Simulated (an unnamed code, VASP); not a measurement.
Ta3WN2: VASP beside the unnamed code

The input INCAR:

```
  PREC = Accurate
  ENCUT = 600
  EDIFF = 1E-6
  ISMEAR = 0
  SIGMA = 0.2
  LREAL = False
  LASPH = True
  NELM = 120
  ALGO = Normal
  ISIF = 2
  LWAVE = False
  LCHARG = False
  GGA = PE
  NBANDS = 69
  GGA_COMPAT = False
```

KPOINTS

```
Automatic mesh
0
Gamma
  4 6 6
```

The input POSCAR:

```
Ta3WN2
1.0
    0.0000000000      0.0000000000      5.5883590881
    5.8173813841      0.0000000000      0.0000000000
   -2.9086906921      5.0380000621      0.0000000000
Ta W N
6 2 4
Direct
    0.2500000000      0.5000000000      1.0000000000
    0.7500000000      0.5000000000      1.0000000000
    0.2500000000      0.5000000000      0.5000000000
    0.7500000000      0.5000000000      0.5000000000
    0.2500000000      1.0000000000      0.5000000000
    0.7500000000      1.0000000000      0.5000000000
    0.5000000000      0.0000000000      0.0000000000
    0.0000000000      1.0000000000      0.0000000000
    0.5000000000      0.3333333333      0.6666666667
    0.0000000000      0.3333333333      0.6666666667
    0.5000000000      0.6666666667      0.3333333333
    0.0000000000      0.6666666667      0.3333333333
```

Input for the unnamed code:

```yaml
crystal:
  lattice:
    - [0.0, 0.0, 5.5883590881]
    - [5.8173813841, 0.0, 0.0]
    - [-2.9086906921, 5.0380000621, 0.0]
  atoms:
    - { symbol: Ta, position: [0.25, 0.5, 1.0] }
    - { symbol: Ta, position: [0.75, 0.5, 1.0] }
    - { symbol: Ta, position: [0.25, 0.5, 0.5] }
    - { symbol: Ta, position: [0.75, 0.5, 0.5] }
    - { symbol: Ta, position: [0.25, 1.0, 0.5] }
    - { symbol: Ta, position: [0.75, 1.0, 0.5] }
    - { symbol: W, position: [0.5, 0.0, 0.0] }
    - { symbol: W, position: [0.0, 1.0, 0.0] }
    - { symbol: "N", position: [0.5, 0.3333333333, 0.6666666667] }
    - { symbol: "N", position: [0.0, 0.3333333333, 0.6666666667] }
    - { symbol: "N", position: [0.5, 0.6666666667, 0.3333333333] }
    - { symbol: "N", position: [0.0, 0.6666666667, 0.3333333333] }
basis:
  ecutwfc: 420
kpoints:
  mp_grid: { grid: [4, 6, 6] }
hamiltonian:
  xc: pbe
scf:
  occupations: { method: gaussian, width: 0.2 }
  lower_state_search: "off"
output:
  forces: true
  stress: true
  eigenvalues: true
```

Alike in both runs: task single point; functional PBE; k mesh 4 × 6 × 6; occupations gaussian, width 0.2 eV; no spin polarisation.

|  | VASP | unnamed code |
| --- | --- | --- |
| version | VASP 6.6.1 | unnamed code |
| potentials or method | VASP PAW PBE potentials, release 64 (Ta_pv, W_sv, N) | scalar-relativistic, plane waves, PAW |
| plane-wave cutoff (eV) | 600 | 420 |
| valence electrons in the cell | 114 | 126 |

|  | VASP | unnamed code | unnamed code less VASP |
| --- | --- | --- | --- |
| gap on the k mesh at the Fermi level (eV) | none | none | - |
| pressure (GPa) | 0.5 | 0.0 | -0.46 |
| traceless stress, the component that is largest in VASP (GPa) | 0.06 | -0.11 | -0.164 |

A gap of «none» marks a metal or a gap that the smearing closes. VASP's potentials hold 114 valence electrons a cell and the unnamed code's 126, so a difference there can come from the potentials and not from the codes.

Neither program's run includes spin-orbit coupling.

How long it took:

|  | VASP | unnamed code |
| --- | --- | --- |
| wall time | not given | 30 s |
| run on | 1 core | 1 thread |
| processor | virtual AMD Turin | Intel Xeon at 2.5 GHz (Skylake/Cascade Lake) |
| launch command | `mpirun -np 1 vasp_std > vasp.out` | `dft run input.yaml --threads 1 --pin off --max-ram 2560MiB --backend cpu --events-out ev --progress --plain --runs-dir out` |

Each run was timed once on a shared host, so it is rough. A run may also have computed things that aren't shown. The unnamed code was a development build.
